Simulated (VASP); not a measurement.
TaN: electric field gradients with PBE

Crystal: TaN.

```
Ta N
1.0
     5.18500   -0.02592   -0.02592
    -2.61495    4.50330   -0.00949
    -0.01454   -0.01454    2.90800
Ta N
3 3
Direct
  0.00000 0.00000 0.00000
  0.33333 0.66667 0.50000
  0.66667 0.33333 0.50000
  0.50000 0.00000 0.00000
  0.50000 0.50000 0.00000
  0.00000 0.50000 0.00000
```

This cell differs from its parent crystal: equal xy, yz and zx shear strains of -1 %.

```yaml
Program: VASP 6.6.1
Task: electric field gradients
Functional: PBE
Potentials_or_basis: VASP PAW PBE potentials, release 64 (Ta_pv, N)
Cutoff: 520 eV
k_mesh: 5 × 5 × 8
Occupations: fermi-dirac, width 0.03 eV
Spin: no spin polarisation
Dipole_correction: no
Further_INCAR_settings: ALGO = Normal; EDIFF = 1e-08; NBANDS = 33
```

```
Pressure                                : 11.3 GPa
Largest force                           : 0.154 eV/Å
Band gap on the k mesh                  : zero (bands 24 and 25 overlap by 2.01 eV)
Largest electric field gradient by atom : Ta -341.6, -368.0 (each value once); N +32.7, +32.2, +33.0 V/Å²
```

Forces in eV/Å, atoms in the order of the input:
```
Ta   0.000  0.000  0.000
Ta   0.154  0.000  0.006
Ta  -0.154  0.000 -0.006
N    0.000  0.000  0.000
N    0.000  0.000  0.000
N    0.000  0.000  0.000
```

Stress tensor (GPa, compression positive):
```
10.83  1.26  2.14
 1.26 10.94  2.14
 2.14  2.14 12.12
```

Levels at points of the mesh, in eV from the Fermi level:
```
           k point  band 20  band 21  band 22  band 23  band 24  band 25  band 26  band 27  band 28  band 29
(0.00, 0.00, 0.00)    -3.06    -3.01    -2.53    -2.08    -1.33    -1.18     0.80     0.81     1.25     2.15
(0.00, 0.00, 0.50)    -3.75    -3.16    -3.10    -1.95     0.83     0.92     1.44     1.78     2.47     2.60
```

Electric field gradients, principal values (V/Å²):
| atom | least | middle | greatest (by size) |
| --- | --- | --- | --- |
| 1 Ta | 161.423 | 180.156 | -341.579 |
| 2 Ta | 178.066 | 189.953 | -368.020 |
| 3 Ta | 178.066 | 189.953 | -368.020 |
| 4 N | -4.045 | -28.615 | 32.660 |
| 5 N | -4.233 | -28.012 | 32.246 |
| 6 N | -3.869 | -29.157 | 33.026 |

Run time: 6.4 min on 1 thread of Oxide Virtual Turin-like Processor, with other jobs on the host, peak memory 0.28 GiB.

Caveat: the cell differs from its parent crystal (equal xy, yz and zx shear strains of -1 %); the cell stands under pressure; without QUAD_EFG the Cq values of the log hold for a quadrupole moment of 1 mb, not for the nuclei; spin-orbit coupling is left out, which moves the levels of the heavy elements.
